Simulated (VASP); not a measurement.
A run of VASP 6.6.1:

Contents of INCAR:

```
SYSTEM = La
ALGO = Normal
EDIFF = 1E-7
ENCUT = 520
GGA = PS
ISIF = 2
ISMEAR = -1
LASPH = .TRUE.
LCHARG = .FALSE.
LREAL = .FALSE.
LWAVE = .FALSE.
NBANDS = 18
NELM = 100
PREC = Accurate
SIGMA = 0.08
```

KPOINTS

```
k-points
0
G
  10 10 10
  0 0 0
```

POSCAR

```
La
1.0
    0.0000000000      3.2159672953      3.2159672953
    3.2159672953      0.0000000000      3.2159672953
    3.2159672953      3.2159672953      0.0000000000
La
2
Direct
   -0.1250000000     -0.1250000000     -0.1250000000
    0.1250000000      0.1250000000      0.1250000000
```

Potentials or basis: VASP PAW PBE potentials, release 64 (La).

Command:

```bash
$ cat potpaw_PBE.64/La/POTCAR > POTCAR
$ mpirun -np 1 vasp_std > vasp.out
```

Hardware: 1 thread of Intel Xeon 8481C (shared host).

How long does it take, and how much memory?

Wall time 46 s on 1 thread of Intel Xeon 8481C (shared host), peak memory 0.24 GiB. Counts: scf iterations 13, k points 47.
